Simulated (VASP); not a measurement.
CdAg, 2 atoms in the cell. Symmetry: Pm-3m, No. 221, cubic system. Conventional cell: a = 3.388 Å, b = 3.388 Å, c = 3.388 Å, α = 90.00°, β = 90.00°, γ = 90.00°. Within 3.9 Å of Cd (site symmetry m-3m) lie 8 Ag at 2.93 Å and 6 Cd at 3.39 Å. Within 3.9 Å of Ag (site symmetry m-3m) lie 8 Cd at 2.93 Å and 6 Ag at 3.39 Å. 

* Program: VASP 6.6.1
* Task: relaxation of cell and atoms
* Functional: PBE
* Dispersion: D3(BJ)
* Potentials or basis: VASP PAW PBE potentials, release 64 (Cd, Ag)
* Cutoff: 600 eV
* k mesh: 12 × 12 × 12
* Occupations: gaussian, width 0.1 eV
* Spin: no spin polarisation
* Dipole correction: no
* Further INCAR settings: ALGO = Fast; EDIFF = 1e-06; IBRION = 2; EDIFFG = -0.005; NSW = 70; ISIF = 3

Potentials or basis: VASP PAW PBE potentials, release 64 (Cd, Ag).

Launch:

```bash
$ cat potpaw_PBE.64/Cd/POTCAR potpaw_PBE.64/Ag/POTCAR > POTCAR
$ mpirun -np 1 vasp_std > vasp.out
```

Hardware: 1 thread of Intel(R) Xeon(R) Platinum 8488C (Sapphire Rapids) (shared host).

Q: How long does it take, and how much memory?

A: Wall time 66 s on 1 thread of Intel(R) Xeon(R) Platinum 8488C (Sapphire Rapids), with other jobs on the host, peak memory 0.22 GiB. Counts: scf iterations 28, k points 84, ion steps 3.
